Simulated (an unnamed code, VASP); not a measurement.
ReW: VASP beside the unnamed code

```
CELL_PARAMETERS angstrom
4.48490 0.00000 0.00000
0.00000 2.96795 0.00000
0.00000 0.00000 4.57912
ATOMIC_POSITIONS crystal
Re 0.75000 0.00000 0.68700
Re 0.25000 0.00000 0.31300
W 0.75000 0.50000 0.18800
W 0.25000 0.50000 0.81200
```

Alike in both runs: task single point; functional PBE; k mesh 4 × 6 × 4; occupations gaussian, width 0.1 eV; no spin polarisation.

|  | VASP | unnamed code |
| --- | --- | --- |
| version | VASP 6.6.1 | unnamed code |
| potentials or method | VASP PAW PBE potentials, release 64 (Re, W_sv) | scalar-relativistic, plane waves, PAW |
| plane-wave cutoff (eV) | 520 | 420 |
| valence electrons in the cell | 42 | 58 |

```csv
,VASP,unnamed code,unnamed code less VASP
gap on the k mesh at the Fermi level (eV),none,none,-
pressure (GPa),10.5,10.0,-0.55
"traceless stress, the component that is largest in VASP (GPa)",-2.09,-2.08,+0.014
rms of the force components (eV/Å),0.333,0.332,-0.0009
```

Atom by atom the forces differ by 0.002 eV/Å (rms over components). A gap of «none» marks a metal or a gap that the smearing closes. VASP's potentials hold 42 valence electrons a cell and the unnamed code's 58, so a difference there can come from the potentials and not from the codes.

Neither program's run includes spin-orbit coupling.

How long it took:

|  | VASP | unnamed code |
| --- | --- | --- |
| wall time | not given | 3.4 s |
| run on | 1 core | 1 thread |
| processor | Intel Xeon 8259CL | Arm Neoverse V2 |
| launch command | `mpirun -np 1 vasp_std > vasp.out` | `dft run input.yaml --threads 1 --pin off --max-ram 2560MiB --backend cpu --events-out ev --progress --plain --runs-dir out` |

Each run was timed once on a shared host, so it is rough. A run may also have computed things that aren't shown. The unnamed code was a development build. These times show the scale of the cost.
